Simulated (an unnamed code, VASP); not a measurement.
Ga: VASP beside the unnamed code

Contents of INCAR:

```
SYSTEM = Ga
PREC     = Accurate       ! precision mode
ENCUT    = 520            ! plane-wave cutoff, eV
EDIFF    = 1E-6           ! SCF threshold, eV
ISMEAR   = -1             ! smearing method
SIGMA    = 0.08           ! smearing width, eV
LREAL    = .False.        ! projectors in reciprocal space
LASPH    = .True.         ! aspherical terms in the spheres
NELM     = 60             ! most SCF steps
ALGO     = Normal         ! electronic algorithm
ISIF     = 2              ! what is computed and relaxed
LWAVE    = .False.        ! write WAVECAR
LCHARG   = .False.        ! write CHGCAR
GGA      = CA             ! functional
NBANDS   = 20             ! bands
```

Contents of KPOINTS:

```
Automatic mesh
0
Gamma
  12 12 10
  0 0 0
```

File POSCAR:

```
Ga
1.0
    1.4935000000     -4.1869500000      0.0000000000
    1.4935000000      4.1869500000      0.0000000000
    0.0000000000      0.0000000000      3.1700000000
Ga
2
Direct
    0.8670000000      0.1330000000      0.2500000000
    0.1330000000      0.8670000000      0.7500000000
```

Input for the unnamed code:

```yaml
crystal:
  lattice:
    - [1.4935, -4.18695, 0.0]
    - [1.4935, 4.18695, 0.0]
    - [0.0, 0.0, 3.17]
  atoms:
    - { symbol: Ga, position: [0.867, 0.133, 0.25] }
    - { symbol: Ga, position: [0.133, 0.867, 0.75] }
kpoints:
  mp_grid: { grid: [12, 12, 10] }
  band_path:
    path:
      - [0.0, 0.0, 0.0]
      - [-0.5, 0.5, 0.0]
      - [-0.2818093587, 0.7181906413, 0.0]
      - [0.2818093587, 0.2818093587, 0.0]
      - [0.0, 0.0, 0.0]
      - [0.0, 0.0, 0.5]
      - [0.2818093587, 0.2818093587, 0.5]
      - [-0.2818093587, 0.7181906413, 0.5]
      - [-0.5, 0.5, 0.5]
    npoints: 5
scf:
  occupations: { method: fermi_dirac, width: 0.08 }
hamiltonian:
  xc: lda
  pseudopotentials: { kind: all_electron, lapw: { basis_error: 0.001 } }
output:
  forces: true
  stress: true
  eigenvalues: true
```

Change from the starting cell: equal xx and yy strain of +3 %.

Alike in both runs: task single point; functional LDA; k mesh 12 × 12 × 10; occupations fermi-dirac, width 0.08 eV; no spin polarisation.

|  | VASP | unnamed code |
| --- | --- | --- |
| version | VASP 6.6.1 | unnamed code |
| potentials or method | VASP PAW LDA potentials, release 64 (Ga_d), cutoff 520 eV | all-electron LAPW, scalar-relativistic |

VASP gave:

```
pressure (GPa)                                                : -5.9
traceless stress, the component that is largest in VASP (GPa) : -1.59
rms of the force components (eV/Å)                            : 0.091
```

Problem. Which values does the unnamed code return?

Solution. Pressure (GPa): -5.9; traceless stress, the component that is largest in VASP (GPa): -1.57; rms of the force components (eV/Å): 0.089.

LDA's correlation is that of Perdew and Zunger in VASP and of Perdew and Wang (1992) in the unnamed code. Atom by atom the forces differ by 0.002 eV/Å (rms over components). The unnamed code ran all-electron here, and VASP with PAW potentials.

How long it took:

|  | VASP | unnamed code |
| --- | --- | --- |
| wall time | not given | 58 s |
| run on | 1 core | 1 thread |
| processor | Intel Xeon Platinum 8488C (Sapphire Rapids) | Arm Neoverse V1 |
| launch command | `mpirun -np 1 vasp_std > vasp.out` | `dft run input.yaml --threads 1 --pin off --max-ram 3072MiB --backend cpu --events-out ev --progress --plain --runs-dir out` |

Each run was timed once on a host shared with other jobs, which can slow it. A run may also have computed things that aren't shown. The unnamed code was a development build.
